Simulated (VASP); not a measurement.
ZrMo2C3, 6 atoms in the cell. It takes space group P6/mmm (No. 191, hexagonal). Conventional cell: a = 5.428 Å, b = 5.428 Å, c = 2.870 Å, α = 90.00°, β = 90.00°, γ = 120.00°. Zr (site symmetry 6/mmm) has 2 Zr at 2.87 Å and 12 C at 3.07 Å and 6 Mo at 3.13 Å within 3.8 Å. Mo (site symmetry -6m2) has 6 C at 2.12 Å and 2 Mo at 2.87 Å within 2.9 Å. Within 2.9 Å of C (site symmetry mmm) lie 4 Mo at 2.12 Å and 6 C at 2.71 to 2.87 Å. The cell was generated, and may not be a known phase.

| Property | Result |
| --- | --- |
| Program | VASP 6.6.1 |
| Task | single point |
| Functional | PBE |
| Potentials or basis | VASP PAW PBE potentials, release 64 (Zr_sv, Mo_sv, C) |
| Cutoff | 600 eV |
| k mesh | 3 × 3 × 5 |
| Occupations | gaussian, width 0.2 eV |
| Spin | no spin polarisation |
| Dipole correction | no |
| Further INCAR settings | ALGO = Normal; EDIFF = 1e-06; NBANDS = 35 |

Potentials or basis: VASP PAW PBE potentials, release 64 (Zr_sv, Mo_sv, C).

Command:

```bash
$ cat potpaw_PBE.64/Zr_sv/POTCAR potpaw_PBE.64/Mo_sv/POTCAR potpaw_PBE.64/C/POTCAR > POTCAR
$ mpirun -np 1 vasp_std > vasp.out
```

Hardware: 1 thread of Intel Xeon 8481C, on a shared host.

How long does it take, and how much memory?

It took 47 s on 1 thread of Intel Xeon 8481C, with other jobs on the host, peak memory 0.23 GiB. Counts: scf iterations 15, k points 9.
